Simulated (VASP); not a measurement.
CaSc2: single point with PBE

The system is CaSc2.

```xyz
3
Lattice="0.0000 3.7286 3.7286 3.7286 0.0000 3.7286 3.7286 3.7286 0.0000" Properties=species:S:1:pos:R:3 pbc="T T T"
Ca    0.0000    0.0000    0.0000
Sc    1.8643    1.8643    1.8643
Sc    5.5929    5.5929    5.5929
```

The cell was generated, and may not be a known phase.

```json
{"Program": "VASP 6.6.1", "Task": "single point", "Functional": "PBE", "Potentials or basis": "VASP PAW PBE potentials, release 64 (Ca_sv, Sc_sv)", "Cutoff": "520 eV", "k mesh": "12 × 12 × 12", "Occupations": "gaussian, width 0.1 eV", "Spin": "no spin polarisation"}
```

```
Pressure               : 0.0 GPa
Band gap on the k mesh : zero (bands 16 and 17 overlap by 0.19 eV)
```

Levels at points of the mesh, in eV from the Fermi level:
```
           k point  band 12  band 13  band 14  band 15  band 16  band 17  band 18  band 19  band 20  band 21
(0.00, 0.00, 0.00)   -22.01    -4.20    -0.39    -0.39     0.10     0.10     0.10     1.06     1.06     1.06
(0.50, 0.00, 0.00)   -22.01    -2.33    -1.81     0.06     0.06     0.45     0.45     0.53     0.74     0.74
(0.50, 0.50, 0.00)   -22.01    -1.85    -1.20    -0.86    -0.77     0.29     0.88     0.88     1.16     1.16
```

Run time: 4 min on 1 thread of Intel(R) Xeon(R) Platinum 8488C (Sapphire Rapids), on a shared host, peak memory 0.34 GiB.
